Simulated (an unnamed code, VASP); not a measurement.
**One calculation of SnBi3O, two programs**

```
Sn Bi O
1.0
     5.07474    0.00000    0.00000
    -2.53737    4.39485    0.00000
     0.00000    0.00000    5.70829
Sn Bi O
1 3 1
Direct
  0.00000 0.00000 0.50000
  0.46401 0.00000 0.50000
  0.00000 0.46401 0.50000
  0.53599 0.53599 0.50000
  0.00000 0.00000 0.00000
```

Alike in both runs: task single point; functional PBE; k mesh 6 × 6 × 4; occupations gaussian, width 0.1 eV; no spin polarisation.

|  | VASP | unnamed code |
| --- | --- | --- |
| version | VASP 6.6.1 | unnamed code |
| potentials or method | VASP PAW PBE potentials, release 64 (Sn_d, Bi_d, O) | scalar-relativistic, plane waves, PAW |
| plane-wave cutoff (eV) | 520 | 420 |
| valence electrons in the cell | 65 | 65 |

```csv
,VASP,unnamed code,unnamed code less VASP
gap on the k mesh at the Fermi level (eV),none,none,-
rms of the force components (eV/Å),0.988,0.991,+0.0027
```

Atom by atom the forces differ by 0.003 eV/Å (rms over components). A gap of «none» marks a metal or a gap that the smearing closes. With one functional, cell and mesh, what is left measures potentials, basis and numerics.

Spin-orbit coupling is off throughout.

Time and hardware:

|  | VASP | unnamed code |
| --- | --- | --- |
| wall time | not given | 11 s |
| run on | 1 core | 1 thread |
| processor | virtual AMD Turin | Arm Neoverse V2 |
| launch command | `mpirun -np 1 vasp_std > vasp.out` | `dft run input.yaml --threads 1 --pin off --max-ram 2560MiB --backend cpu --events-out ev --progress --plain --runs-dir out` |

Each run was timed once on a host shared with other jobs, which can slow it. A run may also have computed things that aren't shown. The unnamed code was a development build. These times show the scale of the cost.
